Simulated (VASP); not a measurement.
# WSe2 (P-3m1) in VASP: a series of runs

The runs below take WSe2 through relaxation of shape and atoms at fixed volume, single point, with PBEsol+D3(BJ).

All numbers are computed with VASP 6.6.1; they aren't measurements. Logs are shortened: lines on timing, memory, paths and dates and some standing lists are left out, and cuts for length are marked.

### 1 The cell of the first run

The typed cell holds 6 atoms: a = 3.147 Å, b = 3.147 Å, c = 11.907 Å, α = 90.00°, β = 90.00°, γ = 120.00°.

### 2 Relaxation of shape and atoms at fixed volume, PBEsol+D3(BJ) (17.02 Å³/atom)

INCAR reads:

```
SYSTEM = WSe2
PREC = Accurate
ENCUT = 600
EDIFF = 1E-6
ISMEAR = 0
SIGMA = 0.02
LREAL = .False.
LASPH = .True.
NELM = 80
ALGO = Normal
ISIF = 4
LWAVE = .False.
LCHARG = .False.
GGA = PS
IVDW = 12
IBRION = 2
NSW = 50
EDIFFG = -0.01
```

KPOINTS reads:

```
Automatic mesh
0
Gamma
  12 12 4
  0 0 0
```

POSCAR reads:

```
WSe2
1.0
    3.1473452739      0.0000000000      0.0000000000
   -1.5736726369      2.7256809617      0.0000000000
    0.0000000000      0.0000000000     11.9072044242
W Se
2 4
Direct
    0.6666666667      0.3333333333      0.2499621382
    0.3333333333      0.6666666667      0.7500378618
    0.3333333333      0.6666666667      0.3901830584
    0.6666666667      0.3333333333      0.8902577502
    0.3333333333      0.6666666667      0.1097422498
    0.6666666667      0.3333333333      0.6098169416
```

Potentials or basis: VASP PAW PBE potentials, release 64 (W_sv, Se).

Started as:

```
$ cat potpaw_PBE.64/W_sv/POTCAR potpaw_PBE.64/Se/POTCAR > POTCAR
$ mpirun -np 1 vasp_std > vasp.out
```

OUTCAR:

```text
SYSTEM = WSe2
   PREC = Accurate
   ENCUT = 600
   EDIFF = 1E-6
   ISMEAR = 0
   LREAL = .False.
   LASPH = .True.
   NELM = 80
   ISIF = 4
   GGA = PS
   IVDW = 12
   IBRION = 2
   NSW = 50
   EDIFFG = -0.01
 IVDW          = 12

 ion  position               nearest neighbor table
   1  0.667  0.333  0.250-   5 2.47   5 2.47   5 2.47   3 2.47   3 2.47   3 2.47
   2  0.333  0.667  0.750-   4 2.47   4 2.47   4 2.47   6 2.47   6 2.47   6 2.47
   3  0.333  0.667  0.390-   1 2.47   1 2.47   1 2.47
   4  0.667  0.333  0.890-   2 2.47   2 2.47   2 2.47
   5  0.333  0.667  0.110-   1 2.47   1 2.47   1 2.47
   6  0.667  0.333  0.610-   2 2.47   2 2.47   2 2.47

  LATTYP: Found a hexagonal cell.
 ALAT       =     3.1473452739
 C/A-ratio  =     3.7832533097

  Lattice vectors:

 A1 = (   3.1473452739,   0.0000000000,   0.0000000000)
 A2 = (  -1.5736726369,   2.7256809617,   0.0000000000)
 A3 = (   0.0000000000,   0.0000000000,  11.9072044242)

Analysis of symmetry for initial positions (statically):
=====================================================================
 Subroutine PRICEL returns:
 Original cell was already a primitive cell.

 Routine SETGRP: Setting up the symmetry group for a
 hexagonal supercell.

 Subroutine GETGRP returns: Found 12 space group operations
 (whereof 12 operations were pure point group operations)
 out of a pool of 24 trial point group operations.

The static configuration has the point symmetry D_3d.

Analysis of symmetry for dynamics (positions and initial velocities):
=====================================================================
 Subroutine PRICEL returns:
 Original cell was already a primitive cell.

 Routine SETGRP: Setting up the symmetry group for a
 hexagonal supercell.

 Subroutine GETGRP returns: Found 12 space group operations
 (whereof 12 operations were pure point group operations)
 out of a pool of 24 trial point group operations.

The dynamic configuration has the point symmetry D_3d.

 Subroutine INISYM returns: Found 12 space group operations
 (whereof 12 operations are pure point group operations),
 and found     1 'primitive' translations

----------------------------------------------------------------------------------------

                                     Primitive cell

  volume of cell :     102.1478

  direct lattice vectors                    reciprocal lattice vectors
     3.147345274  0.000000000  0.000000000     0.317728089  0.183440398  0.000000000
    -1.573672637  2.725680962  0.000000000     0.000000000  0.366880796  0.000000000
     0.000000000  0.000000000 11.907204424     0.000000000  0.000000000  0.083982769

  length of vectors
     3.147345274  3.147345274 11.907204424     0.366880796  0.366880796  0.083982769

  position of ions in fractional coordinates (direct lattice)
     0.666666667  0.333333333  0.249962138
     0.333333333  0.666666667  0.750037862
     0.333333333  0.666666667  0.390183058
     0.666666667  0.333333333  0.890257750
     0.333333333  0.666666667  0.109742250
     0.666666667  0.333333333  0.609816942

  ion indices of the primitive-cell ions
   primitive index   ion index
                 1           1
                 2           2
                 3           3
                 4           4
                 5           5
                 6           6

----------------------------------------------------------------------------------------

 KPOINTS: Automatic mesh

Automatic generation of k-mesh.
 Grid dimensions read from file:
 generate k-points for:   12   12    4

 Generating k-lattice:

  Cartesian coordinates                     Fractional coordinates (reciprocal lattice)
     0.026477341  0.015286700  0.000000000     0.083333333  0.000000000  0.000000000
     0.000000000  0.030573400  0.000000000     0.000000000  0.083333333  0.000000000
     0.000000000  0.000000000  0.020995692     0.000000000  0.000000000  0.250000000

  Length of vectors
     0.030573400  0.030573400  0.020995692

  Shift w.r.t. Gamma in fractional coordinates (k-lattice)
[... 43 lines left out ...]
   PSTRESS=    0.0 pullay stress
   NELECT =      52.0000    total number of electrons
   NUPDOWN=      -1.0000    fix difference up-down
   EMIN   =  10.00;   EMAX   =-10.00  energy-range for DOS
   EFERMI =   0.00;   METHOD = LEGACY
   ISMEAR =     0;   SIGMA  =   0.02  broadening in eV -4-tet -1-fermi 0-gaus
   EFERMI_NEDOS =   21; number of points for ismear=-14 and -15
   IALGO  =     38    algorithm
   IMIX   =      4    mixing-type and parameters
     AMIX     =   0.40;   BMIX     =  1.00
     AMIX_MAG =   1.60;   BMIX_MAG =  1.00
  volume/ion in A,a.u.               =      17.02       114.89
  Fermi-wavevector in a.u.,A,eV,Ry     =   1.307172  2.470198 23.248271  1.708700
  Thomas-Fermi vector in A             =   2.437925
   LORBIT       =      0    0 simple, 1 ext, 2 COOP (PROOUT), +10 PAW based schemes
   GGA     = PS    functional components
   LHFCALC =     F    Hartree Fock is set to
   AEXX    =    0.0000 exact exchange contribution
   IVDW    =    12    specifies the selected vdW correction
   LEPSILON=     F    determine dielectric tensor
   LRPA    =     F    only Hartree local field effects (RPA)
 conjugate gradient relaxation of ions
 non-spin polarized calculation
 Gauss-broadening in eV      SIGMA  =   0.02
  energy-cutoff  :      600.00
  volume of cell :      102.15
 maximum number of plane-waves:      3432
 NGX is ok and might be reduce to    28

--------------------------------------- Ionic step        1  -------------------------------------------

 number of electron      52.0000001 magnetization

 Free energy of the ion-electron system (eV)
  ---------------------------------------------------
  ext. energy  EPLUGINS =         0.00000000
  ---------------------------------------------------
  free energy    TOTEN  =       -45.82914154 eV

  energy without entropy =      -45.82914154  energy(sigma->0) =      -45.82914154

------------------------ aborting loop because EDIFF is reached ----------------------------------------

 Edisp (eV)   -3.15282

 E8    (eV) :    -2.1222

  FORCE on cell =-STRESS in cart. coord.  units (eV):
  Direction    XX          YY          ZZ          XY          YZ          ZX
  --------------------------------------------------------------------------------------
  -------------------------------------------------------------------------------------
  Total       7.83253     7.83253     8.89720     0.00000    -0.00000     0.00000
  in kB     122.85234   122.85234   139.55152     0.00000    -0.00000     0.00000
  external pressure =      128.42 kB  Pullay stress =        0.00 kB
[... 157 lines left out ...]
  energy  without entropy=      -49.0176077562  energy(sigma->0) =      -49.01760776

--------------------------------------- Ionic step        5  -------------------------------------------

 number of electron      52.0000002 magnetization

 Free energy of the ion-electron system (eV)
  ---------------------------------------------------
  ext. energy  EPLUGINS =         0.00000000
  ---------------------------------------------------
  free energy    TOTEN  =       -45.86337739 eV

  energy without entropy =      -45.86337739  energy(sigma->0) =      -45.86337739

 E-fermi :   8.6775     XC(G=0): -11.9358

 val. band max:        8.5128654061   @ k =   0.0000   0.0000   0.0000
 cond. band min:       8.8699535430   @ k =   0.1667   0.1667   0.0000
 fundamental gap:      0.3570881369
 Fermi energy:         8.6775319789

 k-point     1 :       0.0000    0.0000    0.0000
  band No.  band energies     occupation
      1     -65.8466      2.00000
      2     -65.8466      2.00000
      3     -30.2146      2.00000
      4     -30.2144      2.00000
      5     -29.9425      2.00000
      6     -29.9425      2.00000
[... 805 lines left out ...]
     30      10.9367      0.00000
     31      11.0331      0.00000

 [... further k-points ...]

------------------------ aborting loop because EDIFF is reached ----------------------------------------

 Edisp (eV)   -3.15451

 E8    (eV) :    -2.1237

  FORCE on cell =-STRESS in cart. coord.  units (eV):
  Direction    XX          YY          ZZ          XY          YZ          ZX
  --------------------------------------------------------------------------------------
  -------------------------------------------------------------------------------------
  Total       6.23278     6.23278     6.22563     0.00000     0.00000    -0.00000
  in kB      97.76038    97.76038    97.64825     0.00000     0.00000    -0.00000
  external pressure =       97.72 kB  Pullay stress =        0.00 kB
[... 21 lines left out ...]
  FREE ENERGIE OF THE ION-ELECTRON SYSTEM (eV)
  ---------------------------------------------------
  free  energy   TOTEN  =       -49.0178874485 eV

  energy  without entropy=      -49.0178874485  energy(sigma->0) =      -49.01788745

 reached required accuracy - stopping structural energy minimisation
```

Wall time 17 min (1 thread of Intel Xeon 8259CL, shared host); peak memory 0.43 GiB.

Results:

| Item | Value |
| --- | --- |
| Free energy | -49.0179 eV |
| Energy gained by relaxing | 6.0 meV/atom |
| Ionic steps | 5 |
| Pressure after relaxing | 9.8 GPa |
| Largest force after relaxing | 0.005 eV/Å |
| Band gap on the k mesh | 0.36 eV (least direct gap 1.09 eV) |
| Dispersion energy per atom | -0.526 eV |

Forces on the atoms (eV/Å):
```
W    0.000  0.000  0.001
W    0.000  0.000 -0.001
Se   0.000  0.000  0.005
Se   0.000  0.000  0.003
Se   0.000  0.000 -0.003
Se   0.000  0.000 -0.005
```

The path:
| step | energy change (eV) | largest force (eV/Å) | pressure (GPa) | volume (Å³) |
| --- | --- | --- | --- | --- |
| 1 | 0.0000 | 0.6406 | 12.84 | 102.15 |
| 2 | -0.0264 | 0.1552 | 9.20 | 102.15 |
| 3 | -0.0307 | 0.0565 | 10.17 | 102.15 |
| 4 | -0.0356 | 0.0165 | 9.86 | 102.15 |
| 5 | -0.0359 | 0.0049 | 9.77 | 102.15 |

Final structure:
```yaml
crystal:
  lattice:
    - [3.15212, 0.00000, 0.00000]
    - [-1.57606, 2.72981, 0.00000]
    - [0.00000, 0.00000, 11.87117]
  atoms:
    - { symbol: W, position: [0.66667, 0.33333, 0.24997] }
    - { symbol: W, position: [0.33333, 0.66667, 0.75003] }
    - { symbol: Se, position: [0.33333, 0.66667, 0.39267] }
    - { symbol: Se, position: [0.66667, 0.33333, 0.89272] }
    - { symbol: Se, position: [0.33333, 0.66667, 0.10728] }
    - { symbol: Se, position: [0.66667, 0.33333, 0.60733] }
```

Levels at points of the mesh, in eV from the valence-band top:
```tsv
k point	band 23	band 24	band 25	band 26	band 27	band 28	band 29	band 30
(0.00, 0.00, 0.00)	-1.46	-1.46	-0.43	0.00	2.52	2.52	2.64	2.64
(0.50, 0.00, 0.00)	-2.04	-1.71	-1.71	-0.87	1.97	2.39	2.48	2.75
(0.00, 0.00, 0.50)	-1.55	-1.55	-0.11	-0.11	2.58	2.58	2.58	2.58
(0.50, 0.00, 0.50)	-1.80	-1.80	-1.30	-1.29	2.42	2.42	2.53	2.53
```

Caveat: the PAW data sets were made with another functional, which shifts forces and pressure a little; spin-orbit coupling is left out, which moves the levels of the heavy elements.

### 3 Single point, PBEsol+D3(BJ) (biaxial strain in the a-b plane: +1.5 %)

INCAR reads:

```
SYSTEM = WSe2
  PREC = Accurate
  ENCUT = 520
  EDIFF = 1E-6
  ISMEAR = 0
  SIGMA = 0.02
  LREAL = .False.
  LASPH = .True.
  NELM = 60
  ALGO = Normal
  ISIF = 2
  LWAVE = .False.
  LCHARG = .False.
  GGA = PS
  IVDW = 12
  NBANDS = 35
```

KPOINTS reads:

```
regular mesh
0
Gamma
  12 12 4
  0 0 0
```

POSCAR reads:

```
WSe2
1.0
    3.2789369293      0.0000000000      0.0000000000
   -1.6394684647      2.8396426782      0.0000000000
    0.0000000000      0.0000000000     12.3049293645
W Se
2 4
Direct
    0.6666666667      0.3333333333      0.2499277596
    0.3333333333      0.6666666667      0.7500722404
    0.3333333333      0.6666666667      0.3853185469
    0.6666666667      0.3333333333      0.8854642784
    0.3333333333      0.6666666667      0.1145357216
    0.6666666667      0.3333333333      0.6146814531
```

Potentials or basis: VASP PAW PBE potentials, release 64 (W_sv, Se).

Started as:

```
$ cat potpaw_PBE.64/W_sv/POTCAR potpaw_PBE.64/Se/POTCAR > POTCAR
$ mpirun -np 1 vasp_std > vasp.out
```

It took 92 s on 1 thread of Intel Xeon 6975P-C (Granite Rapids), shared host; peak memory 0.38 GiB.

Results (log left out):

```yaml
Free_energy: -49.2575 eV
Pressure: -2.2 GPa
Largest_force: 0.022 eV/Å
Band_gap_on_the_k_mesh: 0.67 eV (least direct gap 1.48 eV)
Dispersion_energy_per_atom: -0.467 eV
```

Forces in eV/Å, atoms in the order of the input:
```
W    0.000  0.000  0.001
W    0.000  0.000 -0.001
Se   0.000  0.000 -0.019
Se   0.000  0.000 -0.022
Se   0.000  0.000  0.022
Se   0.000  0.000  0.019
```

Stress tensor (GPa, compression positive):
```
-3.46  0.00  0.00
 0.00 -3.46  0.00
 0.00  0.00  0.21
```

Levels at points of the mesh, in eV from the valence-band top:
```tsv
k point	band 23	band 24	band 25	band 26	band 27	band 28	band 29	band 30
(0.00, 0.00, 0.00)	-1.71	-1.36	-0.67	0.00	2.42	2.42	2.45	2.45
(0.50, 0.00, 0.00)	-1.77	-1.71	-1.47	-1.24	1.92	1.99	2.05	2.52
(0.00, 0.00, 0.50)	-1.77	-1.77	-0.15	-0.15	2.41	2.41	2.41	2.41
(0.50, 0.00, 0.50)	-1.57	-1.57	-1.47	-1.47	1.95	1.95	2.35	2.35
```

Caveat: the cell differs from its parent crystal (biaxial strain in the a-b plane: +1.5 %); the PAW data sets were made with another functional, which shifts forces and pressure a little; spin-orbit coupling is left out, which moves the levels of the heavy elements.

### 4 Single point, PBEsol+D3(BJ) (biaxial strain in the a-b plane: +1.5 %, then relaxed in part)

INCAR reads:

```
PREC     = Accurate       # precision mode
ENCUT    = 520            # plane-wave cutoff, eV
EDIFF    = 1E-6           # SCF threshold, eV
ISMEAR   = 0              # smearing method
SIGMA    = 0.02           # smearing width, eV
LREAL    = F              # projectors in reciprocal space
LASPH    = T              # aspherical terms in the spheres
NELM     = 80             # most SCF steps
ALGO     = Normal         # electronic algorithm
ISIF     = 2              # what is computed and relaxed
LWAVE    = F              # write WAVECAR
LCHARG   = F              # write CHGCAR
GGA      = PS             # functional
IVDW     = 12             # dispersion correction
NBANDS   = 35             # bands
```

KPOINTS reads:

```
regular mesh
0
Gamma
  12 12 4
```

POSCAR reads:

```
WSe2
1.0
    3.2789369293      0.0000000000      0.0000000000
   -1.6394684647      2.8396426782      0.0000000000
    0.0000000000      0.0000000000     12.3377054177
W Se
2 4
Direct
    0.6666666667      0.3333333333      0.2499762188
    0.3333333333      0.6666666667      0.7500237812
    0.3333333333      0.6666666667      0.3847238171
    0.6666666667      0.3333333333      0.8847709408
    0.3333333333      0.6666666667      0.1152290592
    0.6666666667      0.3333333333      0.6152761829
```

Started as:

```
$ cat potpaw_PBE.64/W_sv/POTCAR potpaw_PBE.64/Se/POTCAR > POTCAR
$ mpirun -np 1 vasp_std > vasp.out
```

Run time: 90 s. Hardware: 1 thread of Intel Xeon 6975P-C (Granite Rapids), shared host; peak memory 0.38 GiB.

It converged, with:

| Property | Result |
| --- | --- |
| Free energy | -49.2577 eV |
| Pressure | -2.0 GPa |
| Largest force | 0.062 eV/Å |
| Band gap on the k mesh | 0.69 eV (least direct gap 1.47 eV) |
| Dispersion energy per atom | -0.465 eV |

Forces in eV/Å, atoms in the order of the input:
```
W    0.000  0.000  0.000
W    0.000  0.000  0.000
Se   0.000  0.000  0.062
Se   0.000  0.000  0.061
Se   0.000  0.000 -0.061
Se   0.000  0.000 -0.062
```

Stress tensor (GPa, compression positive):
```
-3.24  0.00  0.00
 0.00 -3.24  0.00
 0.00  0.00  0.57
```

Levels at points of the mesh, in eV from the valence-band top:
| k point | band 23 | band 24 | band 25 | band 26 | band 27 | band 28 | band 29 | band 30 |
| --- | --- | --- | --- | --- | --- | --- | --- | --- |
| (0.00, 0.00, 0.00) | -1.72 | -1.35 | -0.71 | 0.00 | 2.43 | 2.43 | 2.48 | 2.48 |
| (0.50, 0.00, 0.00) | -1.76 | -1.70 | -1.47 | -1.25 | 1.92 | 1.99 | 2.06 | 2.52 |
| (0.00, 0.00, 0.50) | -1.78 | -1.78 | -0.15 | -0.15 | 2.42 | 2.42 | 2.42 | 2.42 |
| (0.50, 0.00, 0.50) | -1.57 | -1.57 | -1.48 | -1.48 | 1.94 | 1.94 | 2.35 | 2.35 |

Caveat: the cell differs from its parent crystal (biaxial strain in the a-b plane: +1.5 %, then relaxed in part); the PAW data sets were made with another functional, which shifts forces and pressure a little; spin-orbit coupling is left out, which moves the levels of the heavy elements. A k mesh can miss the band edges.

### 5 Single point, PBEsol+D3(BJ)

This run uses another cell than the first one, of 19.15 Å³/atom.

INCAR reads:

```
SYSTEM = WSe2
PREC = Accurate
ENCUT = 520
EDIFF = 1E-7
ISMEAR = 0
SIGMA = 0.02
LREAL = .FALSE.
LASPH = .TRUE.
NELM = 100
ALGO = Normal
ISIF = 2
LWAVE = .FALSE.
LCHARG = .FALSE.
GGA = PS
IVDW = 12
NBANDS = 35
```

KPOINTS reads:

```
Automatic mesh
0
G
  12 12 4
  0 0 0
```

POSCAR is that of step 4.

Started as:

```
$ cat potpaw_PBE.64/W_sv/POTCAR potpaw_PBE.64/Se/POTCAR > POTCAR
$ mpirun -np 1 vasp_std > vasp.out
```

It took 88 s on 1 thread of Intel Xeon 6975P-C (Granite Rapids), shared host; peak memory 0.38 GiB.

Results (log left out):

| Property | Result |
| --- | --- |
| Free energy | -49.2577 eV |
| Pressure | -2.0 GPa |
| Largest force | 0.061 eV/Å |
| Band gap on the k mesh | 0.69 eV (least direct gap 1.47 eV) |
| Dispersion energy per atom | -0.465 eV |

Forces in eV/Å, atoms in the order of the input:
```
W    0.000  0.000  0.000
W    0.000  0.000  0.000
Se   0.000  0.000  0.061
Se   0.000  0.000  0.061
Se   0.000  0.000 -0.061
Se   0.000  0.000 -0.061
```

Stress tensor (GPa, compression positive):
```
-3.25  0.00  0.00
 0.00 -3.25  0.00
 0.00  0.00  0.57
```

Levels at points of the mesh, in eV from the valence-band top:
| k point | band 23 | band 24 | band 25 | band 26 | band 27 | band 28 | band 29 | band 30 |
| --- | --- | --- | --- | --- | --- | --- | --- | --- |
| (0.00, 0.00, 0.00) | -1.72 | -1.35 | -0.71 | 0.00 | 2.43 | 2.43 | 2.48 | 2.48 |
| (0.50, 0.00, 0.00) | -1.76 | -1.70 | -1.47 | -1.25 | 1.92 | 1.99 | 2.06 | 2.52 |
| (0.00, 0.00, 0.50) | -1.78 | -1.78 | -0.15 | -0.15 | 2.42 | 2.42 | 2.42 | 2.42 |
| (0.50, 0.00, 0.50) | -1.57 | -1.57 | -1.48 | -1.48 | 1.94 | 1.94 | 2.35 | 2.35 |

Caveat: the PAW data sets were made with another functional, which shifts forces and pressure a little; spin-orbit coupling is left out, which moves the levels of the heavy elements.

### 6 Overview

| task | cell | cutoff (eV) | gap on the mesh (eV) | pressure (GPa) | largest force (eV/Å) |
| --- | --- | --- | --- | --- | --- |
| relaxation of shape and atoms at fixed volume | relaxed from a = 3.147, b = 3.147, c = 11.907 Å, angles 90.0, 90.0, 120.0°, 6 atoms, atomic positions A | 600 | 0.36 | 9.8 | - |
| single point | a = 3.279, b = 3.279, c = 12.305 Å, angles 90.0, 90.0, 120.0°, 6 atoms, atomic positions B | 520 | 0.67 | -2.2 | 0.02 |
| single point | a = 3.279, b = 3.279, c = 12.338 Å, angles 90.0, 90.0, 120.0°, 6 atoms, atomic positions C | 520 | 0.69 | -2.0 | 0.06 |

Alike in all rows: level PBEsol+D3(BJ); potentials or basis VASP PAW PBE potentials, release 64 (W_sv, Se); no spin polarisation; k mesh 12 × 12 × 4; smearing gaussian 0.02 eV.

Caveats: the PAW data sets were made with another functional, which shifts forces and pressure a little; spin-orbit coupling is left out, which moves the levels of the heavy elements.

Total energies depend on the potentials used, so only differences within one code and one set of settings carry meaning.
